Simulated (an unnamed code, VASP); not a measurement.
## Rh: VASP beside the unnamed code

INCAR

```
SYSTEM = Rh
  ALGO = Fast
  EDIFF = 1E-6
  EDIFFG = -0.01
  ENCUT = 600
  GGA = PE
  IBRION = 2
  ISIF = 3
  ISMEAR = 0
  LASPH = .TRUE.
  LCHARG = .FALSE.
  LREAL = .FALSE.
  LWAVE = .FALSE.
  NELM = 80
  NSW = 100
  PREC = Accurate
  SIGMA = 0.1
```

File KPOINTS:

```
k-points
0
G
  18 18 22
  0 0 0
```

The input POSCAR:

```
Rh
1.0
    4.2662804299      0.0000000000      0.0000000000
   -2.1331402150      3.6947072320      0.0000000000
    0.0000000000      0.0000000000      2.4850426171
Rh
2
Direct
    0.3333333333      0.6666666667      0.5000000000
    0.6666666667      0.3333333333      0.5000000000
```

Input for the unnamed code:

```yaml
crystal:
  lattice:
    - [4.2662804299, 0.0, 0.0]
    - [-2.133140215, 3.694707232, 0.0]
    - [0.0, 0.0, 2.4850426171]
  atoms:
    - { symbol: Rh, position: [0.3333333333, 0.6666666667, 0.5] }
    - { symbol: Rh, position: [0.6666666667, 0.3333333333, 0.5] }
basis:
  ecutwfc: 420
kpoints:
  mp_grid: { grid: [18, 18, 22] }
hamiltonian:
  xc: pbe
scf:
  occupations: { method: gaussian, width: 0.1 }
output:
  forces: true
  stress: true
  eigenvalues: true
  write_density: true
  write_potential: true
  elf: true
  volumetric_format: npy
relax:
  adjacent_minimum: "off"
  f_tol: 0.01
  max_steps: 80
  cell: { stress_tol: 0.05 }
```

Alike in both runs: task relaxation of cell and atoms; functional PBE; k mesh 18 × 18 × 22; occupations gaussian, width 0.1 eV; no spin polarisation.

```csv
,VASP,unnamed code
version,VASP 6.6.1,unnamed code
potentials or method,"VASP PAW PBE potentials, release 64 (Rh_pv)","scalar-relativistic, plane waves, PAW"
plane-wave cutoff (eV),600,420
valence electrons in the cell,30,34
```

|  | VASP | unnamed code | unnamed code less VASP |
| --- | --- | --- | --- |
| gap on the k mesh at the Fermi level, each at its own relaxed structure (eV) | none | none | - |
| relaxed volume (Å³/atom) | 19.57 | 19.57 | +0.001 |
| relaxed length of the cell vector where the two differ most in proportion (Å) | 4.262 | 4.263 | +0.0001 |

A gap of «none» marks a metal or a gap that the smearing closes. VASP's potentials hold 30 valence electrons a cell and the unnamed code's 34, so a difference there can come from the potentials and not from the codes.

Run times:

- unnamed code: 67 s of wall time on 1 thread of an Arm Neoverse V2, started by `dft run input.yaml --threads 1 --pin off --max-ram 2560MiB --backend cpu --events-out ev --progress --plain --runs-dir out`.

Each run was timed once on a host shared with other jobs, which can slow it. The unnamed code's time covers its whole relaxation, of 4 steps. The unnamed code was a development build.
